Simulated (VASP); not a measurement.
A run of VASP 6.6.1 is set up as follows.

File INCAR:

```
SYSTEM = AcSiOs
ALGO = Normal
EDIFF = 1E-6
EDIFFG = -0.04
ENCUT = 600
GGA = PS
IBRION = 2
ISIF = 4
ISMEAR = 0
LASPH = .TRUE.
LCHARG = .FALSE.
LREAL = .FALSE.
LWAVE = .FALSE.
NELM = 100
NSW = 60
PREC = Accurate
SIGMA = 0.05
```

The input KPOINTS:

```
k-points
0
G
  6 6 4
  0 0 0
```

POSCAR

```
AcSiOs
1.0
    4.5274331541      0.0000000000      0.0000000000
   -2.2637165771      3.9208721254      0.0000000000
    0.0000000000      0.0000000000      4.8758508324
Ac Os Si
1 1 1
Direct
    0.0000000000      0.0000000000      0.0000000000
    0.6666666667      0.3333333333      0.5000000000
    0.3333333333      0.6666666667      0.5000000000
```

Potentials or basis: VASP PAW PBE potentials, release 64 (Ac, Os, Si).

Run with:

```bash
$ cat potpaw_PBE.64/Ac/POTCAR potpaw_PBE.64/Os/POTCAR potpaw_PBE.64/Si/POTCAR > POTCAR
$ mpirun -np 1 vasp_std > vasp.out
```

(1) Predict the band gap on the k mesh.

Results:

(1) zero (an odd number of electrons rules out a gap without spin polarisation).

Caveat: spin-orbit coupling is left out, which moves the levels of the heavy elements.

Cost: the PBEsol cell relaxation behind this (3 atoms in its input) needed 1.8 min of wall time on one MPI rank of AMD EPYC 7R13 (Zen 3). The host was shared with other jobs.
